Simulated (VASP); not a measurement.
Al3CoRu2: relaxation of cell and atoms with PBE

Crystal: Al3CoRu2.

```
Al Co Ru
1.0
     4.18890    0.00000    0.00000
    -2.09445    3.62769    0.00000
     0.00000    0.00000    5.12329
Al Co Ru
3 1 2
Direct
  0.66667 0.33333 0.83640
  0.33333 0.66667 0.16360
  0.00000 0.00000 0.50000
  0.00000 0.00000 0.00000
  0.66667 0.33333 0.32829
  0.33333 0.66667 0.67171
```

```yaml
Program: VASP 6.6.1
Task: relaxation of cell and atoms
Functional: PBE
Potentials_or_basis: VASP PAW PBE potentials, release 64 (Al, Co, Ru_pv)
Cutoff: 600 eV
k_mesh: 12 × 12 × 8
Occupations: gaussian, width 0.1 eV
Spin: no spin polarisation
Dipole_correction: no
Further_INCAR_settings: ALGO = Fast; EDIFF = 1e-06; IBRION = 2; EDIFFG = -0.01; NSW = 100; ISIF = 3
```

The relaxed volume is 12.97 Å³/atom, the relaxed cell is a = 4.186 Å, b = 4.186 Å, c = 5.130 Å, α = 90.00°, β = 90.00°, γ = 120.00° and the space group after relaxing (to 0.1 Å) is P-3m1 (No. 164). The energy gained by relaxing is 0.0 meV/atom. The ionic steps are 6. The pressure after relaxing is -0.1 GPa and the largest force after relaxing is 0.009 eV/Å. The band gap on the k mesh is zero (bands 23 and 24 overlap by 1.71 eV).

Forces on the atoms (eV/Å):
```
Al   0.000  0.000  0.009
Al   0.000  0.000 -0.009
Al   0.000  0.000  0.000
Co   0.000  0.000  0.000
Ru   0.000  0.000 -0.001
Ru   0.000  0.000  0.001
```

Step by step:
```
step  energy change (eV)  largest force (eV/Å)  pressure (GPa)  volume (Å³)
   1              0.0000                0.0293           -0.03        77.85
   2             -0.0002                0.0125           -0.06        77.83
   3             -0.0002                0.0105           -0.05        77.83
   4             -0.0002                0.0111            0.03        77.83
   5             -0.0002                0.0055           -0.14        77.85
   6             -0.0002                0.0095           -0.05        77.84
```

Final structure:
```yaml
crystal:
  lattice:
    - [4.18559, 0.00000, 0.00000]
    - [-2.09280, 3.62483, 0.00000]
    - [0.00000, 0.00000, 5.13035]
  atoms:
    - { symbol: Al, position: [0.66667, 0.33333, 0.83633] }
    - { symbol: Al, position: [0.33333, 0.66667, 0.16367] }
    - { symbol: Al, position: [0.00000, 0.00000, 0.50000] }
    - { symbol: Co, position: [0.00000, 0.00000, 0.00000] }
    - { symbol: Ru, position: [0.66667, 0.33333, 0.32855] }
    - { symbol: Ru, position: [0.33333, 0.66667, 0.67145] }
```

Levels at points of the mesh, in eV from the Fermi level:
```
           k point  band 19  band 20  band 21  band 22  band 23  band 24  band 25  band 26  band 27
(0.00, 0.00, 0.00)    -0.51    -0.51    -0.38    -0.04    -0.04     0.00     4.13     4.13     4.60
(0.50, 0.00, 0.00)    -1.05    -1.04    -0.96    -0.83    -0.65    -0.60     0.99     2.06     3.30
(0.00, 0.00, 0.50)    -0.83    -0.69    -0.69     0.99     0.99     3.04     3.58     3.58     3.68
(0.50, 0.00, 0.50)    -1.21    -0.81    -0.77    -0.73    -0.63     0.12     1.65     2.41     3.30
```

It took 19 min on 1 thread of Intel(R) Xeon(R) Platinum 8259CL CPU @ 2.50GHz (Skylake/Cascade Lake), with other jobs on the host, peak memory 0.49 GiB.

Caveat: the run has no spin polarisation. Spin polarisation is off, so any magnetic state and its effect on volume and gap are missing.
